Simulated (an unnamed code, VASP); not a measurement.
Nb3P: VASP beside the unnamed code

INCAR

```
PREC = Accurate
ENCUT = 520
EDIFF = 1E-6
ISMEAR = 0
SIGMA = 0.1
LREAL = F
LASPH = T
NELM = 100
ALGO = Normal
ISIF = 2
LWAVE = F
LCHARG = F
GGA = PE
NBANDS = 30
```

File KPOINTS:

```
regular mesh
0
Gamma
  6 6 6
```

The input POSCAR:

```
Nb3P
1.0
   -1.9561676945      1.9561676945      4.3696213437
    1.9561676945     -1.9561676945      4.3696213437
    1.9561676945      1.9561676945     -4.3696213437
Nb P
3 1
Direct
    0.5000000000      0.5000000000      0.0000000000
    0.2500000000      0.7500000000      0.5000000000
    0.7500000000      0.2500000000      0.5000000000
    0.0000000000      0.0000000000      0.0000000000
```

Input for the unnamed code:

```yaml
crystal:
  lattice:
    - [-1.9561676945, 1.9561676945, 4.3696213437]
    - [1.9561676945, -1.9561676945, 4.3696213437]
    - [1.9561676945, 1.9561676945, -4.3696213437]
  atoms:
    - { symbol: Nb, position: [0.5, 0.5, 0.0] }
    - { symbol: Nb, position: [0.25, 0.75, 0.5] }
    - { symbol: Nb, position: [0.75, 0.25, 0.5] }
    - { symbol: P, position: [0.0, 0.0, 0.0] }
basis:
  ecutwfc: 420
kpoints:
  mp_grid: { grid: [6, 6, 6] }
hamiltonian:
  xc: pbe
scf:
  occupations: { method: gaussian, width: 0.1 }
  lower_state_search: "off"
output:
  forces: true
  stress: true
  eigenvalues: true
```

Alike in both runs: task single point; functional PBE; k mesh 6 × 6 × 6; occupations gaussian, width 0.1 eV; no spin polarisation.

|  | VASP | unnamed code |
| --- | --- | --- |
| version | VASP 6.6.1 | unnamed code |
| potentials or method | VASP PAW PBE potentials, release 64 (Nb_sv, P), cutoff 520 eV | scalar-relativistic, plane waves, PAW |
| valence electrons in the cell | 44 | 44 |

```tsv
	VASP	unnamed code	unnamed code less VASP
gap on the k mesh at the Fermi level (eV)	none	none	-
pressure (GPa)	-2.3	-2.0	+0.29
traceless stress, the component that is largest in VASP (GPa)	3.84	3.86	+0.021
```

A gap of «none» marks a metal or a gap that the smearing closes.

The k mesh is coarse, so the values compare programs but aren't converged.

Time and hardware:

|  | VASP | unnamed code |
| --- | --- | --- |
| wall time | not given | 3.2 s |
| run on | 1 core | 1 thread |
| processor | AMD EPYC 9R45 (Zen 5) | Intel Xeon Platinum 8259CL (Skylake/Cascade Lake) |
| launch command | `mpirun -np 1 vasp_std > vasp.out` | `dft run input.yaml --threads 1 --pin off --max-ram 2560MiB --backend cpu --events-out ev --progress --plain --runs-dir out` |

Each run was timed once on a host shared with other jobs, which can slow it. A run may also have computed things that aren't shown. The unnamed code was a development build.
